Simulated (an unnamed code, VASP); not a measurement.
## Cl in VASP and in the unnamed code

The input INCAR:

```
SYSTEM = Cl
PREC = Accurate
ENCUT = 520
EDIFF = 1E-6
ISMEAR = -1
SIGMA = 0.05
LREAL = .FALSE.
LASPH = .TRUE.
NELM = 80
ALGO = Normal
ISIF = 2
LWAVE = .FALSE.
LCHARG = .FALSE.
GGA = PE
NBANDS = 10
```

The input KPOINTS:

```
Automatic mesh
0
G
  18 18 18
  0 0 0
```

POSCAR

```
Cl
1.0
    2.9073588998      0.0000000000      0.0000000000
    0.0000000000      2.9073588998      0.0000000000
    0.0000000000      0.0000000000      2.9073588998
Cl
1
Direct
    0.0000000000      0.0000000000      0.0000000000
```

Input for the unnamed code:

```yaml
crystal:
  lattice:
    - [2.9073588998, 0.0, 0.0]
    - [0.0, 2.9073588998, 0.0]
    - [0.0, 0.0, 2.9073588998]
  atoms:
    - { symbol: Cl, position: [0.0, 0.0, 0.0] }
kpoints:
  mp_grid: { grid: [18, 18, 18] }
scf:
  occupations: { method: fermi_dirac, width: 0.05 }
hamiltonian:
  xc: pbe
  pseudopotentials: { kind: all_electron, lapw: { basis_error: 0.0005 } }
output:
  forces: true
  stress: true
  eigenvalues: true
```

Change from the starting cell: volume scaled by 1.05.

Alike in both runs: task single point; functional PBE; k mesh 18 × 18 × 18; occupations fermi-dirac, width 0.05 eV; no spin polarisation.

|  | VASP | unnamed code |
| --- | --- | --- |
| version | VASP 6.6.1 | unnamed code |
| potentials or method | VASP PAW PBE potentials, release 64 (Cl), cutoff 520 eV | all-electron LAPW, scalar-relativistic |

```csv
,VASP,unnamed code,unnamed code less VASP
pressure (GPa),-1.5,-1.4,+0.09
```

The unnamed code ran all-electron here, and VASP with PAW potentials.
